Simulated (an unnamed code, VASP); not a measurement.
## AlPt in VASP and in the unnamed code

```
Al Pt
1.0
     0.00000   -3.06013    3.06013
    -3.06013    3.06013    0.00000
    -3.06013   -3.06013   -3.06013
Al Pt
3 3
Direct
  0.66667 0.33333 0.16667
  0.33333 0.66667 0.83333
  0.00000 0.00000 0.50000
  0.00000 0.00000 0.00000
  0.66667 0.33333 0.66667
  0.33333 0.66667 0.33333
```

Alike in both runs: task relaxation of cell and atoms; functional PBEsol; k mesh 12 × 12 × 8; occupations gaussian, width 0.1 eV; no spin polarisation.

|  | VASP | unnamed code |
| --- | --- | --- |
| version | VASP 6.6.1 | unnamed code |
| potentials or method | VASP PAW PBE potentials, release 64 (Al, Pt), cutoff 600 eV | scalar-relativistic, plane waves, PAW |
| valence electrons in the cell | 39 | 63 |

```csv
,VASP,unnamed code,unnamed code less VASP
"gap on the k mesh at the Fermi level, each at its own relaxed structure (eV)",none,none,-
relaxed volume (Å³/atom),14.33,14.33,0.000
relaxed length of the cell vector where the two differ most in proportion (Å),4.328,4.328,0.0000
```

VASP's potentials were made for PBE, not for PBEsol. A gap of «none» marks a metal or a gap that the smearing closes. VASP's potentials hold 39 valence electrons a cell and the unnamed code's 63, so a difference there can come from the potentials and not from the codes.

Neither program's run includes spin-orbit coupling. Noted on VASP's run: the relaxation stopped at its first step, so nothing moved.

Run times:

- unnamed code: 20 s of wall time on 1 thread of an Intel Xeon 6975P-C (Granite Rapids), started by `dft run input.yaml --threads 1 --pin off --max-ram 2560MiB --backend cpu --events-out ev --progress --plain --runs-dir out`.

Each time is that of a single run on a shared host, so it is rough. The unnamed code's time covers its whole relaxation, of 2 steps. The unnamed code was a development build. These times show the scale of the cost.
